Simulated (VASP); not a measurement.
**GaAs: single point with LDA**

System: GaAs, a slab with vacuum.

```
CELL_PARAMETERS angstrom
4.08700 0.00000 0.00000
-2.04350 3.53945 0.00000
0.00000 0.00000 28.00000
ATOMIC_POSITIONS crystal
Ga 0.33333 0.66667 0.51530
As 0.66667 0.33333 0.48470
```

```yaml
Program: VASP 6.6.1
Task: single point
Functional: LDA
Potentials_or_basis: VASP PAW LDA potentials, release 64 (Ga_d, As)
Cutoff: 400 eV
k_mesh: 12 × 12 × 1
Occupations: gaussian, width 0.02 eV
Spin: no spin polarisation
```

```json
{
  "Largest force": "1.337 eV/Å",
  "Band gap on the k mesh": "0.97 eV (least direct gap 1.03 eV)"
}
```

Forces in eV/Å, atoms in the order of the input:
```
Ga   0.000  0.000 -1.337
As   0.000  0.000  1.337
```

Levels at points of the mesh, in eV from the valence-band top:
```
           k point  band 7  band 8  band 9  band 10  band 11  band 12
(0.00, 0.00, 0.00)   -3.29    0.00    0.00     1.03     2.51     4.52
(0.50, 0.00, 0.00)   -5.74   -1.28   -1.05     0.97     2.59     5.41
```

Run time: 3.5 min on 1 thread of Intel Xeon 8481C, on a shared host, peak memory 0.34 GiB.
